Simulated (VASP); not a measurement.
Na2GaCl3: relaxation of cell and atoms with PBE

Na2GaCl3:

```
Na Ga Cl
1.0
     4.02419    0.00000    0.00000
     0.00000    4.02419    0.00000
     0.00000    0.00000    8.87775
Na Ga Cl
2 1 3
Cartesian
  2.0121 0.0000 6.5624
  0.0000 2.0121 2.3154
  2.0121 2.0121 0.0000
  2.0121 0.0000 3.4070
  0.0000 2.0121 5.4707
  0.0000 0.0000 0.0000
```

The cell was generated, and may not be a known phase.

```yaml
Program: VASP 6.6.1
Task: relaxation of cell and atoms
Functional: PBE
Potentials_or_basis: VASP PAW PBE potentials, release 64 (Na_pv, Ga_d, Cl)
Cutoff: 500 eV
k_mesh: 3 × 3 × 2
Occupations: gaussian, width 0.15 eV
Spin: no spin polarisation
Dipole_correction: no
Further_INCAR_settings: ALGO = Normal; EDIFF = 1e-07; IBRION = 2; EDIFFG = -0.08; NSW = 36; ISIF = 3
```

| Property | Result |
| --- | --- |
| Relaxed volume | 25.55 Å³/atom |
| Relaxed cell | a = 4.005 Å, b = 4.005 Å, c = 9.560 Å, α = 90.00°, β = 90.00°, γ = 90.00° |
| Space group after relaxing (to 0.1 Å) | P-4m2 (No. 115) |
| Energy gained by relaxing | 290.1 meV/atom |
| Ionic steps | 12 |
| Pressure after relaxing | 0.3 GPa |
| Largest force after relaxing | 0.051 eV/Å |
| Band gap on the k mesh | 2.96 eV |

Forces in eV/Å, atoms in the order of the input:
```
Na   0.000  0.000 -0.036
Na   0.000  0.000  0.036
Ga   0.000  0.000  0.000
Cl   0.000  0.000 -0.051
Cl   0.000  0.000  0.051
Cl   0.000  0.000  0.000
```

Stress tensor (GPa, compression positive):
```
0.17 0.00 0.00
0.00 0.17 0.00
0.00 0.00 0.50
```

The path:
```tsv
step	energy change (eV)	largest force (eV/Å)	pressure (GPa)	volume (Å³)
1	0.0000	1.5910	-0.25	143.77
2	-0.4221	1.3801	-0.28	142.98
3	-1.2379	0.7781	0.03	140.55
4	-1.0541	1.1420	1.80	135.35
5	-1.4376	0.3799	0.53	138.42
6	-1.4389	0.3412	0.59	138.22
7	-1.5368	0.2787	0.25	141.62
8	-1.6715	0.2407	-0.09	150.41
9	-1.6838	0.2689	-0.09	153.24
10	-1.6848	0.2780	-0.08	154.07
11	-1.7151	0.1931	-0.02	153.83
12	-1.7404	0.0513	0.28	153.33
```

Final structure:
```
Na Ga Cl
1.0
     4.00483    0.00000    0.00000
     0.00000    4.00483    0.00000
     0.00000    0.00000    9.55994
Na Ga Cl
2 1 3
Direct
  0.50000 0.00000 0.64224
  0.00000 0.50000 0.35776
  0.50000 0.50000 0.00000
  0.50000 0.00000 0.35056
  0.00000 0.50000 0.64944
  0.00000 0.00000 0.00000
```

Levels at points of the mesh, in eV from the valence-band top:
| k point | band 22 | band 23 | band 24 | band 25 | band 26 | band 27 |
| --- | --- | --- | --- | --- | --- | --- |
| (0.00, 0.00, 0.00) | -1.47 | -1.47 | -1.28 | 3.46 | 4.02 | 6.01 |
| (0.00, 0.00, 0.50) | -1.49 | -1.46 | -1.46 | 3.04 | 5.14 | 5.39 |

It took 4.4 min on 1 thread of Intel Xeon 8481C, on a shared host, peak memory 0.25 GiB.

Caveat: the k points lie up to 0.52 Å⁻¹ apart in the final cell; the relaxation stopped at a loose force limit of 0.08 eV/Å, so its end isn't a converged minimum. A k mesh can miss the band edges.
